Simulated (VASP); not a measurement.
AgBr:

```
CELL_PARAMETERS angstrom
0.00000 3.03737 3.03737
3.03737 0.00000 3.03737
3.03737 3.03737 0.00000
ATOMIC_POSITIONS crystal
Ag 0.00000 0.00000 0.00000
Br 0.50000 0.50000 0.50000
```

This cell differs from its parent crystal: strain +5.0%.

Base run:

- Program: VASP 6.6.1
- Functional: PBE
- Potentials or basis: VASP PAW PBE potentials, release 64 (Ag, Br)
- Cutoff: 500 eV
- k mesh: 8 × 8 × 8
- Occupations: fermi-dirac, width 0.02 eV
- Spin: no spin polarisation

Its results: band gap on the k mesh 0.76 eV (least direct gap 2.12 eV); pressure -3.3 GPa.

Question: The run is repeated on the same cell with these changes: functional from PBE to r2SCAN; cutoff from 500 eV to 550 eV; occupations from fermi-dirac, width 0.02 eV to gaussian, width 0.01 eV. What comes out?

Answer: Band gap on the k mesh 1.29 eV (least direct gap 2.72 eV); pressure -4.6 GPa.

Caveats: the cell stands under tension; semilocal functionals underestimate gaps, and a narrow one can read as zero (at least some runs); the PAW data sets were made with another functional, which shifts forces and pressure a little (at least some runs).

A k mesh can miss the band edges.

Wall-clock times with 2 atoms in the input: PBE single point, 14 s; r2SCAN single point, 92 s. They ran on one MPI rank of Intel Xeon Platinum 8375C (Ice Lake). Launch command: `mpirun -np 1 vasp_std > vasp.out`. This isn't a like-for-like benchmark. The hosts were shared, so the times are rough.
